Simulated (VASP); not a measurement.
# AgCl (Immm) in VASP: single point with HSE06

Aim: the single point of AgCl with HSE06.

Program: VASP 6.6.1. These are calculated values, not measurements. Logs are shortened: lines on timing, memory, paths and dates and some standing lists are left out, and cuts for length are marked.

## Step 1: The cell of the first run

The structure is orthorhombic, space group Immm (No. 71). Conventional cell: a = 3.882 Å, b = 3.962 Å, c = 5.546 Å, α = 90.00°, β = 90.00°, γ = 90.00°. Within 3.7 Å of Ag (site symmetry mmm) lie 6 Cl at 2.77 Å. Within 3.7 Å of Cl (site symmetry mmm) lie 6 Ag at 2.77 Å.

## Step 2: Single point, HSE06 (shear xy strain +2.0%)

Contents of POSCAR:

```
AgCl
1.0
    0.0284251341      2.7731838126      2.7731838126
    2.7731838126      0.0284251341      2.7731838126
    2.8016089467      2.8016089467      0.0000000000
Ag Cl
1 1
Direct
    0.0000000000      0.0000000000      0.0000000000
    0.5000000000      0.5000000000      0.5000000000
```

Contents of INCAR.step1:

```
PREC     = Accurate       # precision mode
ENCUT    = 520            # plane-wave cutoff, eV
EDIFF    = 1E-5           # SCF threshold, eV
ISMEAR   = 0              # smearing method
SIGMA    = 0.01           # smearing width, eV
LREAL    = F              # projectors in reciprocal space
LASPH    = T              # aspherical terms in the spheres
NELM     = 60             # most SCF steps
ALGO     = Normal         # electronic algorithm
ISIF     = 2              # what is computed and relaxed
LWAVE    = T              # write WAVECAR
LCHARG   = F              # write CHGCAR
GGA      = PE             # functional
NBANDS   = 16             # bands
KPAR     = 2
```

Contents of INCAR.step2:

```
PREC     = Accurate       # precision mode
ENCUT    = 520            # plane-wave cutoff, eV
EDIFF    = 1E-6           # SCF threshold, eV
ISMEAR   = 0              # smearing method
SIGMA    = 0.01           # smearing width, eV
LREAL    = F              # projectors in reciprocal space
LASPH    = T              # aspherical terms in the spheres
NELM     = 60             # most SCF steps
ALGO     = Normal         # electronic algorithm
ISIF     = 2              # what is computed and relaxed
LWAVE    = F              # write WAVECAR
LCHARG   = F              # write CHGCAR
GGA      = PE             # functional
LHFCALC  = T              # exact exchange
HFSCREEN = 0.2079         # screening, 1/A
PRECFOCK = Normal       
ISTART   = 1            
NBANDS   = 16             # bands
KPAR     = 2
```

Contents of KPOINTS:

```
Automatic mesh
0
Gamma
  6 6 6
```

Potentials or basis: VASP PAW PBE potentials, release 64 (Ag, Cl).

Command:

```bash
> cat potpaw_PBE.64/Ag/POTCAR potpaw_PBE.64/Cl/POTCAR > POTCAR
> cp INCAR.step1 INCAR
> mpirun -np 2 vasp_std > vasp.out
> cp INCAR.step2 INCAR
> mpirun -np 2 vasp_std > vasp.out
```

OUTCAR:

```text
PREC = Accurate
   ENCUT = 520
   EDIFF = 1E-6
   ISMEAR = 0
   LREAL = F
   LASPH = T
   NELM = 60
   ISIF = 2
   GGA = PE
   LHFCALC = T
   HFSCREEN = 0.2079
   PRECFOCK = Normal
   ISTART = 1

 ion  position               nearest neighbor table
   1  0.000  0.000  0.000-   2 2.77   2 2.77   2 2.77   2 2.77   2 2.77   2 2.77
   2  0.500  0.500  0.500-   1 2.77   1 2.77   1 2.77   1 2.77   1 2.77   1 2.77

  LATTYP: Found a body centered orthorhombic cell.
 ALAT       =     3.8816749486
 B/A-ratio  =     1.0207123011
 C/A-ratio  =     1.4288593709

  Lattice vectors:

 A1 = (   2.7731838126,   0.0284251341,  -2.7731838126)
 A2 = (  -2.7731838126,  -0.0284251341,  -2.7731838126)
 A3 = (   0.0284251341,   2.7731838126,   2.7731838126)

Analysis of symmetry for initial positions (statically):
=====================================================================
 Subroutine PRICEL returns:
 Original cell was already a primitive cell.

 Routine SETGRP: Setting up the symmetry group for a
 body centered orthorhombic supercell.

 Subroutine GETGRP returns: Found  8 space group operations
 (whereof  8 operations were pure point group operations)
 out of a pool of  8 trial point group operations.

The static configuration has the point symmetry D_2h.

Analysis of symmetry for dynamics (positions and initial velocities):
=====================================================================
 Subroutine PRICEL returns:
 Original cell was already a primitive cell.

 Routine SETGRP: Setting up the symmetry group for a
 body centered orthorhombic supercell.

 Subroutine GETGRP returns: Found  8 space group operations
 (whereof  8 operations were pure point group operations)
 out of a pool of  8 trial point group operations.

The dynamic configuration has the point symmetry D_2h.

 Subroutine INISYM returns: Found  8 space group operations
 (whereof  8 operations are pure point group operations),
 and found     1 'primitive' translations

----------------------------------------------------------------------------------------

                                     Primitive cell

  volume of cell :      42.6501

  direct lattice vectors                    reciprocal lattice vectors
     0.028425134  2.773183813  2.773183813    -0.182165377  0.182165377  0.180298182
     2.773183813  0.028425134  2.773183813     0.182165377 -0.182165377  0.180298182
     2.801608947  2.801608947  0.000000000     0.178468876  0.178468876 -0.180298182

  length of vectors
     3.921977168  3.921977168  3.962073369     0.314445359  0.314445359  0.310176907

  position of ions in fractional coordinates (direct lattice)
     0.000000000  0.000000000  0.000000000
     0.500000000  0.500000000  0.500000000

  ion indices of the primitive-cell ions
   primitive index   ion index
                 1           1
                 2           2

----------------------------------------------------------------------------------------

 KPOINTS: Automatic mesh

Automatic generation of k-mesh.
 Grid dimensions read from file:
 generate k-points for:    6    6    6

 Generating k-lattice:

  Cartesian coordinates                     Fractional coordinates (reciprocal lattice)
    -0.030360896  0.030360896  0.030049697     0.166666667  0.000000000  0.000000000
     0.030360896 -0.030360896  0.030049697     0.000000000  0.166666667  0.000000000
     0.029744813  0.029744813 -0.030049697     0.000000000  0.000000000  0.166666667

  Length of vectors
     0.052407560  0.052407560  0.051696151

  Shift w.r.t. Gamma in fractional coordinates (k-lattice)
     0.000000000  0.000000000  0.000000000

 Subroutine IBZKPT returns following result:
 ===========================================

 Found     46 irreducible k-points:

 Following reciprocal coordinates:
            Coordinates               Weight
  0.000000  0.000000  0.000000      1.000000
  0.166667 -0.000000  0.000000      4.000000
  0.333333 -0.000000  0.000000      4.000000
  0.500000  0.000000  0.000000      2.000000
  0.166667  0.166667  0.000000      2.000000
  0.333333  0.166667  0.000000      4.000000
[... 16 lines left out ...]
 -0.166667  0.333333  0.166667      4.000000
  0.500000  0.500000  0.166667      4.000000
 [... further k-points ...]
   k-points           NKPTS =     46   k-points in BZ     NKDIM =    216   number of bands    NBANDS=     16
   number of dos      NEDOS =    301   number of ions     NIONS =      2
   total plane-waves  NPLWV =  27000
   dimension x,y,z NGX =    30 NGY =   30 NGZ =   30
   dimension x,y,z NGXF=    60 NGYF=   60 NGZF=   60
   ions per type =               1   1
   NGX,Y,Z   is equivalent  to a cutoff of  12.72, 12.72, 12.59 a.u.
   NGXF,Y,Z  is equivalent  to a cutoff of  25.43, 25.43, 25.18 a.u.
 SYSTEM =  unknown system
   PREC   = accura    normal or accurate (medium, high low for compatibility)
   ISTART =      1    job   : 0-new  1-cont  2-samecut
   ICHARG =      0    charge: 1-file 2-atom 10-const
   ISPIN  =      1    spin polarized calculation?
   LNONCOLLINEAR =      F non collinear calculations
   LSORBIT =      F    spin-orbit coupling
   LASPH  =      T    aspherical Exc in radial PAW
   ENCUT  =  520.0 eV  38.22 Ry    6.18 a.u.   7.29  7.29  7.37*2*pi/ulx,y,z
   NELM   =     60;   NELMIN=  2; NELMDL=  0     # of ELM steps
   EDIFF  = 0.1E-05   stopping-criterion for ELM
   LREAL  =      F    real-space projection
   EDIFFG = 0.1E-04   stopping-criterion for IOM
   NSW    =      0    number of steps for IOM
   IBRION =     -1    ionic relax: 0-MD 1-quasi-New 2-CG
   NFREE  =      0    steps in history (QN), initial steepest desc. (CG)
   ISIF   =      2    stress and relaxation
   ISYM   =      3    0-nonsym 1-usesym 2-fastsym
   POTIM  = 0.5000    time-step for ionic-motion
   TEBEG  =    0.0;   TEEND  =   0.0 temperature during run
   PSTRESS=    0.0 pullay stress
   NELECT =      18.0000    total number of electrons
   NUPDOWN=      -1.0000    fix difference up-down
   EMIN   =  10.00;   EMAX   =-10.00  energy-range for DOS
   EFERMI =   0.00;   METHOD = LEGACY
   ISMEAR =     0;   SIGMA  =   0.01  broadening in eV -4-tet -1-fermi 0-gaus
   EFERMI_NEDOS =   21; number of points for ismear=-14 and -15
   IALGO  =     38    algorithm
   IMIX   =      1    mixing-type and parameters
     AMIX     =   0.40;   BMIX     =  1.00
     AMIX_MAG =   1.60;   BMIX_MAG =  1.00
  volume/ion in A,a.u.               =      21.33       143.91
  Fermi-wavevector in a.u.,A,eV,Ry     =   1.227983  2.320551 20.516787  1.507941
  Thomas-Fermi vector in A             =   2.362925
   LORBIT       =      0    0 simple, 1 ext, 2 COOP (PROOUT), +10 PAW based schemes
   GGA     = PE    functional components
   LHFCALC =     T    Hartree Fock is set to
   PRECFOCK=normal    Normal, Fast or Accurate (Low or Medium for compatibility)
   ENCUT4O =  -1.0   cutoff for four orbital integrals eV
   NKREDX  =     1    reduce k-point grid by
   NKREDY  =     1    reduce k-point grid by
   NKREDZ  =     1    reduce k-point grid by
   AEXX    =    0.2500 exact exchange contribution
   HFSCREEN=    0.2079 screening length (either q_TF or 0.3 A-1)
   HFSCREENC=   0.2079 screening length for correlation (either q_TF or 0.3 A-1)
   ENCUTFOCK=  -1.0 apply spherical cutoff to Coloumb kernel
   IVDW    =     0    specifies the selected vdW correction
   LEPSILON=     F    determine dielectric tensor
   LRPA    =     F    only Hartree local field effects (RPA)
 non-spin polarized calculation
 Gauss-broadening in eV      SIGMA  =   0.01
  energy-cutoff  :      520.00
  volume of cell :       42.65
 maximum number of plane-waves:      1168
 NGX is ok and might be reduce to    30

 number of electron      18.0000004 magnetization

 Free energy of the ion-electron system (eV)
  ---------------------------------------------------
  ext. energy  EPLUGINS =         0.00000000
  ---------------------------------------------------
  free energy    TOTEN  =        -6.63753339 eV

  energy without entropy =       -6.63753339  energy(sigma->0) =       -6.63753339

 E-fermi :   2.8666     XC(G=0):  -8.2115

 val. band max:        2.8098085149   @ k =   0.5000   0.0000   0.0000
 cond. band min:       5.1797731073   @ k =   0.0000   0.0000   0.0000
 fundamental gap:      2.3699645925
 Fermi energy:         2.8666077825

 k-point     1 :       0.0000    0.0000    0.0000
  band No.  band energies     occupation
      1     -13.4896      2.00000
      2      -0.0703      2.00000
      3      -0.0691      2.00000
      4      -0.0529      2.00000
      5      -0.0412      2.00000
      6      -0.0405      2.00000
[... 8 lines left out ...]
     15      18.0424      0.00000
     16      18.1296      0.00000

 k-point     2 :       0.1667   -0.0000    0.0000
  band No.  band energies     occupation
      1     -13.3758      2.00000
      2      -0.8413      2.00000
      3      -0.8031      2.00000
      4      -0.7819      2.00000
      5       0.0213      2.00000
      6       0.0339      2.00000
[... 8 lines left out ...]
     15      16.5149      0.00000
     16      17.1622      0.00000

 k-point     3 :       0.3333   -0.0000    0.0000
  band No.  band energies     occupation
      1     -13.1335      2.00000
      2      -2.0591      2.00000
      3      -1.5223      2.00000
      4      -1.4736      2.00000
      5       0.2079      2.00000
      6       0.2238      2.00000
[... 8 lines left out ...]
     15      17.2831      0.00000
     16      17.4725      0.00000

 k-point     4 :       0.5000    0.0000    0.0000
  band No.  band energies     occupation
      1     -13.0038      2.00000
      2      -2.5958      2.00000
      3      -1.7637      2.00000
      4      -1.7125      2.00000
      5       0.3047      2.00000
      6       0.3218      2.00000
[... 8 lines left out ...]
     15      18.2814      0.00000
     16      18.4874      0.00000
[... 324 lines left out ...]
 k-point    22 :      -0.3333    0.3333    0.1667
  band No.  band energies     occupation
      1     -12.9698      2.00000
      2      -1.9140      2.00000
      3      -1.4951      2.00000
      4      -1.4495      2.00000
      5       0.2426      2.00000
      6       0.3365      2.00000
[... 8 lines left out ...]
     15      18.2209      0.00000
     16      19.8591      0.00000

 k-point    23 :      -0.1667    0.3333    0.1667
  band No.  band energies     occupation
      1     -13.0325      2.00000
      2      -2.0486      2.00000
      3      -1.4863      2.00000
      4      -0.9993      2.00000
      5       0.1610      2.00000
      6       0.3176      2.00000
[... 8 lines left out ...]
     15      19.4617      0.00000
     16      20.7935      0.00000

 k-point    24 :       0.5000    0.5000    0.1667
  band No.  band energies     occupation
      1     -13.0067      2.00000
      2      -1.7643      2.00000
      3      -1.1404      2.00000
      4      -0.9224      2.00000
      5      -0.0293      2.00000
      6       0.3794      2.00000
[... 8 lines left out ...]
     15      19.3990      0.00000
     16      20.1678      0.00000

 [... further k-points ...]
[... 5 lines left out ...]
  --------------------------------------------------------------------------------------
  -------------------------------------------------------------------------------------
  Total        0.3171347      0.3171347      0.3155897     -0.0373129      0.0000000      0.0000000
  in kB       11.9133516     11.9133516     11.8553125     -1.4016800      0.0000000      0.0000000
  external PRESSURE =      11.8940052 kB  Pullay stress =       0.0000000 kB

 VOLUME and BASIS-vectors are now :
 -----------------------------------------------------------------------------
  energy-cutoff  :      520.00
  volume of cell :       42.65
      direct lattice vectors                 reciprocal lattice vectors
     0.028425134  2.773183813  2.773183813    -0.182165377  0.182165377  0.180298182
     2.773183813  0.028425134  2.773183813     0.182165377 -0.182165377  0.180298182
     2.801608947  2.801608947  0.000000000     0.178468876  0.178468876 -0.180298182

 POSITION                                       TOTAL-FORCE (eV/Angst)
 -----------------------------------------------------------------------------------
      0.00000      0.00000      0.00000        -0.000000      0.000000      0.000000
      2.80161      2.80161      2.77318         0.000000     -0.000000      0.000000
 -----------------------------------------------------------------------------------
    total drift:                               -0.000000     -0.000000      0.000000

  FREE ENERGIE OF THE ION-ELECTRON SYSTEM (eV)
  ---------------------------------------------------
  free  energy   TOTEN  =        -6.6375333905 eV

  energy  without entropy=       -6.6375333905  energy(sigma->0) =       -6.63753339
```

Run time: 52 min. Hardware: 2 MPI ranks of Intel Xeon Platinum 8259CL at 2.50GHz (Skylake/Cascade Lake), shared host; peak memory 0.3 GiB.

What came out:

```yaml
Free_energy: -6.6375 eV
Pressure: 1.2 GPa
Band_gap_on_the_k_mesh: 2.37 eV (least direct gap 4.58 eV)
```

Stress tensor (GPa, compression positive):
```
 1.19 -0.14  0.00
-0.14  1.19  0.00
 0.00  0.00  1.19
```

Caveat: the cell differs from its parent crystal (shear xy strain +2.0%); the PAW data sets were made with another functional, which shifts forces and pressure a little.
